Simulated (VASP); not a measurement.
Crystal: Co.

```
CELL_PARAMETERS angstrom
-2.19998 2.19998 1.20119
2.19998 -2.19998 1.20119
2.19998 2.19998 -1.20119
ATOMIC_POSITIONS crystal
Co 0.00000 0.00000 0.00000
Co 0.75000 0.25000 0.50000
```

| Property | Result |
| --- | --- |
| Program | VASP 6.6.1 |
| Task | relaxation of cell and atoms |
| Functional | revPBE |
| Potentials or basis | VASP PAW PBE potentials, release 64 (Co) |
| Cutoff | 600 eV |
| k mesh | 15 × 15 × 10 |
| Occupations | fermi-dirac, width 0.1 eV |
| Spin | no spin polarisation |

At the start: pressure -1.8 GPa; volume 11.63 Å³/atom.

**Question.** Where does the relaxation end?

**Answer.** Over 5 steps the energy falls by 10.8 meV/atom and the volume is 11.52 Å³/atom (-0.9 %); space group I4_1/amd (No. 141, to 0.1 Å) before and after.

The path:
| step | energy change (eV) | largest force (eV/Å) | pressure (GPa) | volume (Å³) |
| --- | --- | --- | --- | --- |
| 1 | 0.0000 | 0.0000 | -1.77 | 23.25 |
| 2 | -0.0201 | 0.0003 | 1.83 | 22.82 |
| 3 | -0.0202 | 0.0003 | 1.69 | 22.83 |
| 4 | -0.0209 | 0.0001 | -1.14 | 23.18 |
| 5 | -0.0216 | 0.0002 | -0.01 | 23.04 |

Final structure:
```
Co
1.0
    -2.16403    2.16401    1.22985
     2.16401   -2.16403    1.22985
     2.16404    2.16404   -1.22989
Co
2
Cartesian
  0.0000 4.3280 0.0000
  0.0000 2.1640 0.6149
```

Caveat: the PAW data sets were made with another functional, which shifts forces and pressure a little; the run has no spin polarisation.

Time and hardware: the revPBE cell relaxation behind this (2 atoms in its input) took 36 min (wall time) on one MPI rank of virtual AMD Turin. The command was `mpirun -np 1 vasp_std > vasp.out`. The host was shared with other jobs.
